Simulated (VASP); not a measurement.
Crystal: Mn.

```
CELL_PARAMETERS angstrom
4.54677 0.00000 0.00000
0.00000 4.54677 0.00000
0.00000 0.00000 4.54677
ATOMIC_POSITIONS crystal
Mn 0.00000 0.00000 0.00000
Mn 0.50000 0.50000 0.50000
Mn 0.25000 0.00000 0.50000
Mn 0.75000 0.00000 0.50000
Mn 0.50000 0.25000 0.00000
Mn 0.50000 0.75000 0.00000
Mn 0.00000 0.50000 0.25000
Mn 0.00000 0.50000 0.75000
```

* Program: VASP 6.6.1
* Task: relaxation of cell and atoms
* Functional: BLYP
* Potentials or basis: VASP PAW PBE potentials, release 64 (Mn_pv)
* Cutoff: 600 eV
* k mesh: 6 × 6 × 6
* Occupations: fermi-dirac, width 0.1 eV
* Spin: no spin polarisation

At the start: pressure -10.5 GPa; volume 11.75 Å³/atom.

Question: Where does the relaxation end?

Answer: Over 4 steps the energy falls by 19.1 meV/atom and the volume is 11.20 Å³/atom (-4.7 %); space group Pm-3n (No. 223, to 0.1 Å) before and after.

The path:
| step | energy change (eV) | largest force (eV/Å) | pressure (GPa) | volume (Å³) |
| --- | --- | --- | --- | --- |
| 1 | 0.0000 | 0.0000 | -10.55 | 94.00 |
| 2 | 0.1706 | 0.0000 | 19.17 | 83.86 |
| 3 | -0.1528 | 0.0000 | -0.21 | 89.67 |
| 4 | -0.1528 | 0.0000 | 0.02 | 89.59 |

Final structure:
```yaml
crystal:
  lattice:
    - [4.47453, 0.00000, 0.00000]
    - [0.00000, 4.47453, 0.00000]
    - [0.00000, 0.00000, 4.47453]
  atoms:
    - { symbol: Mn, position: [0.00000, 0.00000, 0.00000] }
    - { symbol: Mn, position: [0.50000, 0.50000, 0.50000] }
    - { symbol: Mn, position: [0.25000, 0.00000, 0.50000] }
    - { symbol: Mn, position: [0.75000, 0.00000, 0.50000] }
    - { symbol: Mn, position: [0.50000, 0.25000, 0.00000] }
    - { symbol: Mn, position: [0.50000, 0.75000, 0.00000] }
    - { symbol: Mn, position: [0.00000, 0.50000, 0.25000] }
    - { symbol: Mn, position: [0.00000, 0.50000, 0.75000] }
```

Caveat: the PAW data sets were made with another functional, which shifts forces and pressure a little; the run has no spin polarisation.

Cost: the BLYP cell relaxation behind this (8 atoms in its input) needed 7.4 min on one MPI rank of Intel Xeon Platinum 8488C (Sapphire Rapids). The command was `mpirun -np 1 vasp_std > vasp.out`. The host was shared with other jobs, which can slow a run.
